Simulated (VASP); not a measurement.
Ga4As3N: single point with PBE

Ga4As3N:

```
Ga As N
1.0
     3.94986   -5.93492    0.00000
     3.94986    5.93492    0.00000
     0.00000    0.00000    3.11102
Ga As N
4 3 1
Cartesian
  6.5148 0.0000 0.0000
  3.9499 -2.4676 1.5555
  3.9499 2.4676 1.5555
  1.3850 0.0000 0.0000
  1.9749 2.9675 0.0000
  3.9499 0.0000 1.5555
  1.9749 -2.9675 0.0000
  0.0000 0.0000 1.5555
```

```yaml
Program: VASP 6.6.1
Task: single point
Functional: PBE
Potentials_or_basis: VASP PAW PBE potentials, release 64 (Ga_d, As, N)
Cutoff: 520 eV
k_mesh: 4 × 4 × 4
Occupations: gaussian, width 0.1 eV
Spin: no spin polarisation
Dipole_correction: no
Further_INCAR_settings: ALGO = Normal; EDIFF = 1e-06; NBANDS = 46
```

```json
{
  "Pressure": "0.3 GPa",
  "Largest force": "0.038 eV/Å",
  "Band gap on the k mesh": "zero (bands 36 and 37 overlap by 2.79 eV)"
}
```

Forces in eV/Å, atoms in the order of the input:
```
Ga  -0.038  0.000  0.000
Ga   0.000  0.005  0.000
Ga   0.000 -0.005  0.000
Ga   0.038  0.000  0.000
As   0.000  0.000  0.000
As   0.000  0.000  0.000
As   0.000  0.000  0.000
N    0.000  0.000  0.000
```

Stress tensor (GPa, compression positive):
```
0.27 0.00 0.00
0.00 0.43 0.00
0.00 0.00 0.09
```

Levels at points of the mesh, in eV from the Fermi level:
| k point | band 33 | band 34 | band 35 | band 36 | band 37 | band 38 | band 39 | band 40 |
| --- | --- | --- | --- | --- | --- | --- | --- | --- |
| (0.00, 0.00, 0.00) | -1.36 | -0.69 | -0.18 | 1.12 | 1.51 | 1.86 | 2.61 | 3.24 |
| (0.50, 0.00, 0.00) | -1.06 | 0.48 | 0.52 | 1.58 | 1.72 | 1.81 | 3.00 | 3.13 |
| (0.50, 0.50, 0.00) | -2.03 | -0.90 | -0.71 | 1.28 | 2.56 | 2.73 | 3.18 | 3.46 |
| (0.00, 0.00, 0.50) | -2.09 | -1.95 | -0.92 | -0.30 | -0.08 | 0.76 | 1.58 | 1.76 |
| (0.50, 0.00, 0.50) | -1.72 | -1.64 | -1.49 | -1.47 | -1.21 | -0.05 | -0.01 | 0.43 |
| (0.50, 0.50, 0.50) | -2.42 | -1.31 | -1.10 | -0.57 | -0.43 | -0.20 | 1.00 | 1.67 |

Wall time 5.2 min on 1 thread of Intel Xeon 8259CL, with other jobs on the host, peak memory 0.31 GiB.

Caveat: the k points lie up to 0.50 Å⁻¹ apart, too coarse for converged energies and pressures of a metal.
